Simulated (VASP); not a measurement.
# AlNi3 (Fm-3m) in VASP: notebook, part 2 of 2

VASP 6.6.1. Earlier steps stand in the parts before.

## (3) Relaxation of cell and atoms, PBE

This run uses another cell than the first one, of 11.39 Å³/atom.

INCAR

```
PREC = Accurate
ENCUT = 600
EDIFF = 1E-6
ISMEAR = 0
SIGMA = 0.1
LREAL = False
LASPH = True
NELM = 60
ALGO = Fast
ISIF = 3
LWAVE = False
LCHARG = False
GGA = PE
IBRION = 2
NSW = 100
EDIFFG = -0.01
```

KPOINTS

```
regular mesh
0
Gamma
  14 14 14
```

POSCAR

```
AlNi3
1.0
    0.0000000000      2.8349965488      2.8349965488
    2.8349965488      0.0000000000      2.8349965488
    2.8349965488      2.8349965488      0.0000000000
Al Ni
1 3
Direct
    0.5000000000      0.5000000000      0.5000000000
    0.2500000000      0.2500000000      0.2500000000
    0.0000000000      0.0000000000      0.0000000000
    0.7500000000      0.7500000000      0.7500000000
```

Potentials or basis: VASP PAW PBE potentials, release 64 (Al, Ni).

Run with:

```sh
> cat potpaw_PBE.64/Al/POTCAR potpaw_PBE.64/Ni/POTCAR > POTCAR
> mpirun -np 1 vasp_std > vasp.out
```

OUTCAR:

```text
PREC = Accurate
   ENCUT = 600
   EDIFF = 1E-6
   ISMEAR = 0
   LREAL = False
   LASPH = True
   NELM = 60
   ISIF = 3
   GGA = PE
   IBRION = 2
   NSW = 100
   EDIFFG = -0.01

 ion  position               nearest neighbor table
   1  0.500  0.500  0.500-   2 2.46   2 2.46   2 2.46   2 2.46   4 2.46   4 2.46   4 2.46   4 2.46
                             3 2.83   3 2.83   3 2.83   3 2.83   3 2.83   3 2.83
   2  0.250  0.250  0.250-   3 2.46   3 2.46   3 2.46   1 2.46   3 2.46   1 2.46   1 2.46   1 2.46
                             4 2.83   4 2.83   4 2.83   4 2.83   4 2.83   4 2.83
   3  0.000  0.000  0.000-   4 2.46   4 2.46   4 2.46   2 2.46   4 2.46   2 2.46   2 2.46   2 2.46
                             1 2.83   1 2.83   1 2.83   1 2.83   1 2.83   1 2.83
   4  0.750  0.750  0.750-   1 2.46   1 2.46   1 2.46   1 2.46   3 2.46   3 2.46   3 2.46   3 2.46
                             2 2.83   2 2.83   2 2.83   2 2.83   2 2.83   2 2.83

  LATTYP: Found a face centered cubic cell.
 ALAT       =     5.6699930976

  Lattice vectors:

 A1 = (   0.0000000000,   2.8349965488,   2.8349965488)
 A2 = (   2.8349965488,   0.0000000000,   2.8349965488)
 A3 = (   2.8349965488,   2.8349965488,   0.0000000000)

Analysis of symmetry for initial positions (statically):
=====================================================================
 Subroutine PRICEL returns:
 Original cell was already a primitive cell.

 Routine SETGRP: Setting up the symmetry group for a
 face centered cubic supercell.

 Subroutine GETGRP returns: Found 48 space group operations
 (whereof 48 operations were pure point group operations)
 out of a pool of 48 trial point group operations.

The static configuration has the point symmetry O_h .

Analysis of symmetry for dynamics (positions and initial velocities):
=====================================================================
 Subroutine PRICEL returns:
 Original cell was already a primitive cell.

 Routine SETGRP: Setting up the symmetry group for a
 face centered cubic supercell.

 Subroutine GETGRP returns: Found 48 space group operations
 (whereof 48 operations were pure point group operations)
 out of a pool of 48 trial point group operations.

The dynamic configuration has the point symmetry O_h .

 Subroutine INISYM returns: Found 48 space group operations
 (whereof 48 operations are pure point group operations),
 and found     1 'primitive' translations

----------------------------------------------------------------------------------------

                                     Primitive cell

  volume of cell :      45.5709

  direct lattice vectors                    reciprocal lattice vectors
     0.000000000  2.834996549  2.834996549    -0.176367058  0.176367058  0.176367058
     2.834996549  0.000000000  2.834996549     0.176367058 -0.176367058  0.176367058
     2.834996549  2.834996549  0.000000000     0.176367058  0.176367058 -0.176367058

  length of vectors
     4.009290569  4.009290569  4.009290569     0.305476705  0.305476705  0.305476705

  position of ions in fractional coordinates (direct lattice)
     0.500000000  0.500000000  0.500000000
     0.250000000  0.250000000  0.250000000
     0.000000000  0.000000000  0.000000000
     0.750000000  0.750000000  0.750000000

[... 36 lines left out ...]
  0.071429  0.000000  0.000000      8.000000
  0.142857  0.000000  0.000000      8.000000
  0.214286  0.000000  0.000000      8.000000
  0.285714  0.000000  0.000000      8.000000
  0.357143  0.000000  0.000000      8.000000
[... 16 lines left out ...]
  0.214286  0.142857  0.000000     24.000000
  0.285714  0.142857  0.000000     24.000000
 [... further k-points ...]
   k-points           NKPTS =    104   k-points in BZ     NKDIM =    104   number of bands    NBANDS=     20
   number of dos      NEDOS =    301   number of ions     NIONS =      4
   total plane-waves  NPLWV =  32768
   dimension x,y,z NGX =    32 NGY =   32 NGZ =   32
   dimension x,y,z NGXF=    64 NGYF=   64 NGZF=   64
   ions per type =               1   3
   NGX,Y,Z   is equivalent  to a cutoff of  13.27, 13.27, 13.27 a.u.
   NGXF,Y,Z  is equivalent  to a cutoff of  26.54, 26.54, 26.54 a.u.
 SYSTEM =  unknown system
   PREC   = accura    normal or accurate (medium, high low for compatibility)
   ISTART =      0    job   : 0-new  1-cont  2-samecut
   ICHARG =      2    charge: 1-file 2-atom 10-const
   ISPIN  =      1    spin polarized calculation?
   LNONCOLLINEAR =      F non collinear calculations
   LSORBIT =      F    spin-orbit coupling
   LASPH  =      T    aspherical Exc in radial PAW
   ENCUT  =  600.0 eV  44.10 Ry    6.64 a.u.   8.01  8.01  8.01*2*pi/ulx,y,z
   NELM   =     60;   NELMIN=  2; NELMDL= -5     # of ELM steps
   EDIFF  = 0.1E-05   stopping-criterion for ELM
   LREAL  =      F    real-space projection
   EDIFFG = -.1E-01   stopping-criterion for IOM
   NSW    =    100    number of steps for IOM
   IBRION =      2    ionic relax: 0-MD 1-quasi-New 2-CG
   NFREE  =      1    steps in history (QN), initial steepest desc. (CG)
   ISIF   =      3    stress and relaxation
   ISYM   =      2    0-nonsym 1-usesym 2-fastsym
   POTIM  = 0.5000    time-step for ionic-motion
   TEBEG  =    0.0;   TEEND  =   0.0 temperature during run
   PSTRESS=    0.0 pullay stress
   NELECT =      33.0000    total number of electrons
   NUPDOWN=      -1.0000    fix difference up-down
   EMIN   =  10.00;   EMAX   =-10.00  energy-range for DOS
   EFERMI =   0.00;   METHOD = LEGACY
   ISMEAR =     0;   SIGMA  =   0.10  broadening in eV -4-tet -1-fermi 0-gaus
   EFERMI_NEDOS =   21; number of points for ismear=-14 and -15
   IALGO  =     68    algorithm
   IMIX   =      4    mixing-type and parameters
     AMIX     =   0.40;   BMIX     =  1.00
     AMIX_MAG =   1.60;   BMIX_MAG =  1.00
  volume/ion in A,a.u.               =      11.39        76.88
  Fermi-wavevector in a.u.,A,eV,Ry     =   1.470112  2.778108 29.405290  2.161228
  Thomas-Fermi vector in A             =   2.585408
   LORBIT       =      0    0 simple, 1 ext, 2 COOP (PROOUT), +10 PAW based schemes
   GGA     = PE    functional components
   LHFCALC =     F    Hartree Fock is set to
   AEXX    =    0.0000 exact exchange contribution
   IVDW    =     0    specifies the selected vdW correction
   LEPSILON=     F    determine dielectric tensor
   LRPA    =     F    only Hartree local field effects (RPA)
 conjugate gradient relaxation of ions
 non-spin polarized calculation
 RMM-DIIS sequential band-by-band and
 Gauss-broadening in eV      SIGMA  =   0.10
  energy-cutoff  :      600.00
  volume of cell :       45.57
 maximum number of plane-waves:      1540
   NGX = 17   NGY = 17   NGZ = 17

--------------------------------------- Ionic step        1  -------------------------------------------

 number of electron      33.0000027 magnetization

 Free energy of the ion-electron system (eV)
  ---------------------------------------------------
  ext. energy  EPLUGINS =         0.00000000
  ---------------------------------------------------
  free energy    TOTEN  =       -21.69541913 eV

  energy without entropy =      -21.68153609  energy(sigma->0) =      -21.68847761

------------------------ aborting loop because EDIFF is reached ----------------------------------------

  FORCE on cell =-STRESS in cart. coord.  units (eV):
  Direction    XX          YY          ZZ          XY          YZ          ZX
  --------------------------------------------------------------------------------------
  -------------------------------------------------------------------------------------
  Total        0.0828664      0.0828664      0.0828664     -0.0000000     -0.0000000     -0.0000000
  in kB        2.9134078      2.9134078      2.9134078     -0.0000000     -0.0000000     -0.0000000
  external PRESSURE =       2.9134078 kB  Pullay stress =       0.0000000 kB
[... 101 lines left out ...]
--------------------------------------- Ionic step        4  -------------------------------------------

 number of electron      33.0000027 magnetization

 Free energy of the ion-electron system (eV)
  ---------------------------------------------------
  ext. energy  EPLUGINS =         0.00000000
  ---------------------------------------------------
  free energy    TOTEN  =       -21.69542915 eV

  energy without entropy =      -21.68153849  energy(sigma->0) =      -21.68848382

 E-fermi :   9.4694     XC(G=0): -12.6224

 val. band max:        9.4600709270   @ k =  -0.2857   0.5000   0.2143
 cond. band min:       9.4878549524   @ k =   0.5000   0.2143   0.0714
 fundamental gap:      0.0277840254
 Fermi energy:         9.4693590355

 k-point     1 :       0.0000    0.0000    0.0000
  band No.  band energies     occupation
      1      -0.4745      2.00000
      2       6.0587      2.00000
      3       6.0587      2.00000
      4       6.1519      2.00000
      5       6.1519      2.00000
      6       6.1519      2.00000
[... 541 lines left out ...]
     19      13.0362      0.00000
     20      14.2518      0.00000

 [... further k-points ...]
[... 5 lines left out ...]
  --------------------------------------------------------------------------------------
  -------------------------------------------------------------------------------------
  Total        0.0317386      0.0317386      0.0317386      0.0000000     -0.0000000     -0.0000000
  in kB        1.1154149      1.1154149      1.1154149      0.0000000     -0.0000000     -0.0000000
  external PRESSURE =       1.1154149 kB  Pullay stress =       0.0000000 kB
[... 19 lines left out ...]
  FREE ENERGIE OF THE ION-ELECTRON SYSTEM (eV)
  ---------------------------------------------------
  free  energy   TOTEN  =       -21.6954291507 eV

  energy  without entropy=      -21.6815384899  energy(sigma->0) =      -21.68848382

 reached required accuracy - stopping structural energy minimisation
```

OSZICAR:

```text
N       E                     dE             d eps       ncg     rms          rms(c)
DAV:   1     0.204553426296E+03    0.20455E+03   -0.16146E+04  4160   0.234E+03
DAV:   2    -0.138241028234E+02   -0.21838E+03   -0.21134E+03  4164   0.390E+02
DAV:   3    -0.248619458564E+02   -0.11038E+02   -0.10169E+02  4444   0.117E+02
[... 36 lines left out ...]
RMM:   2    -0.216955250213E+02    0.11272E-04   -0.14819E-03  4160   0.498E-01    0.764E-02
RMM:   3    -0.216954461435E+02    0.78878E-04   -0.38457E-04  4151   0.315E-01    0.519E-02
RMM:   4    -0.216954311854E+02    0.14958E-04   -0.19106E-05  4154   0.606E-02    0.112E-02
RMM:   5    -0.216954293043E+02    0.18810E-05   -0.45497E-06  3084   0.176E-02    0.389E-03
RMM:   6    -0.216954291507E+02    0.15361E-06   -0.15507E-06  2272   0.162E-02
   4 F= -.21695429E+02 E0= -.21688484E+02  d E =-.100194E-04
```

Run time: 1.7 min. Hardware: 1 thread of Intel Xeon 6975P-C (Granite Rapids), shared host; peak memory 0.26 GiB.

Results:

```
Free energy                           : -21.6954 eV
Relaxed volume                        : 11.40 Å³/atom
Relaxed cell                          : a = 4.010 Å, b = 4.010 Å, c = 4.010 Å, α = 60.00°, β = 60.00°, γ = 60.00°
Space group after relaxing (to 0.1 Å) : Fm-3m (No. 225)
Energy gained by relaxing             : 0.0 meV/atom
Ionic steps                           : 4
Pressure after relaxing               : 0.1 GPa
Band gap on the k mesh                : zero (an odd number of electrons rules out a gap without spin polarisation)
```

Final structure:
```
Al Ni
1.0
     0.00000    2.83538    2.83538
     2.83538    0.00000    2.83538
     2.83538    2.83538    0.00000
Al Ni
1 3
Direct
  0.50000 0.50000 0.50000
  0.25000 0.25000 0.25000
  0.00000 0.00000 0.00000
  0.75000 0.75000 0.75000
```

Spin polarisation is off, so any magnetic state and its effect on volume and gap are missing.

The gap in the log of VASP goes by the Fermi energy; the results here count the filled bands.